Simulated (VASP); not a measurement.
Runs of VASP 6.6.1 on Ni. Symmetry: Fm-3m, No. 225, cubic system. The conventional cell has a = 3.536 Å, b = 3.536 Å, c = 3.536 Å, α = 90.00°, β = 90.00°, γ = 90.00°. Ni (site symmetry m-3m) has 12 Ni at 2.50 Å within 3.3 Å. 

| k mesh | smearing | gap on the mesh (eV) | pressure (GPa) |
| --- | --- | --- | --- |
| 14 × 14 × 14 | methfessel-paxton 0.15 eV | none | -4.0 |
| 7 × 7 × 7 | fermi-dirac 0.05 eV | none | -4.0 |
| 14 × 14 × 14 | tetrahedron | none | (a) |
| 14 × 14 × 14 | fermi-dirac 0.05 eV | none | -3.8 |

Alike in all rows: task single point; level PBE; potentials or basis VASP PAW PBE potentials, release 64 (Ni); no spin polarisation; cell as given; cutoff (eV) 600.

Problem. Fill in the values left out.

Solution. (a) -4.2.

Caveats: some runs use coarse meshes; the run has no spin polarisation; tetrahedron occupations give inexact forces and stress in metals (some runs).

A gap of «none» marks levels without a gap at the run's occupations.

Run times: 4 timed runs behind this (PBE single point) needed 2.9 to 8.3 s of wall time each, on one MPI rank of Intel Xeon Platinum 8488C (Sapphire Rapids). Launch command: `mpirun -np 1 vasp_std > vasp.out`. The hosts were shared, so the times are rough.
